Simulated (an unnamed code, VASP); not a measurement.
# One calculation of In3SbAs2, two programs

```
As Sb In
1.0
     4.42781    0.00000    0.00000
    -2.21390    3.83459    0.00000
     0.00000    0.00000   10.85674
As Sb In
2 1 3
Direct
  0.00000 0.00000 0.00702
  0.33333 0.66667 0.32734
  0.66667 0.33333 0.66482
  0.33333 0.66667 0.08305
  0.66667 0.33333 0.40378
  0.00000 0.00000 0.76398
```

Alike in both runs: task single point; functional PBE; k mesh 6 × 6 × 2; occupations fermi-dirac, width 0.02 eV; non-collinear spin, spin-orbit coupling.

|  | VASP | unnamed code |
| --- | --- | --- |
| version | VASP 6.6.1 | unnamed code |
| potentials or method | VASP PAW PBE potentials, release 64 (As, Sb, In_d) | plane waves, PAW |
| plane-wave cutoff (eV) | 520 | 420 |
| valence electrons in the cell | 54 | 84 |

```csv
,VASP,unnamed code,unnamed code less VASP
pressure (GPa),1.8,1.7,-0.05
rms of the force components (eV/Å),0.015,0.015,+0.0002
```

Atom by atom the forces differ by 0.002 eV/Å (rms over components). The functional is the same, so the differences come from potentials, cutoffs and numerics. VASP's potentials hold 54 valence electrons a cell and the unnamed code's 84, so a difference there can come from the potentials and not from the codes.

How long it took:

|  | VASP | unnamed code |
| --- | --- | --- |
| wall time | not given | 28 s |
| run on | 1 core | 4 threads |
| processor | Intel Xeon Platinum 8488C (Sapphire Rapids) | Intel Xeon Platinum 8259CL (Skylake/Cascade Lake) |
| launch command | `mpirun -np 1 vasp_ncl > vasp.out` | `dft run input.yaml --threads 4 --pin off --max-ram 6451MiB --backend cpu --events-out ev --progress --plain --runs-dir out` |

Each run was timed once on a host shared with other jobs, which can slow it. A run may also have computed things that aren't shown. The unnamed code was a development build. These times show the scale of the cost.
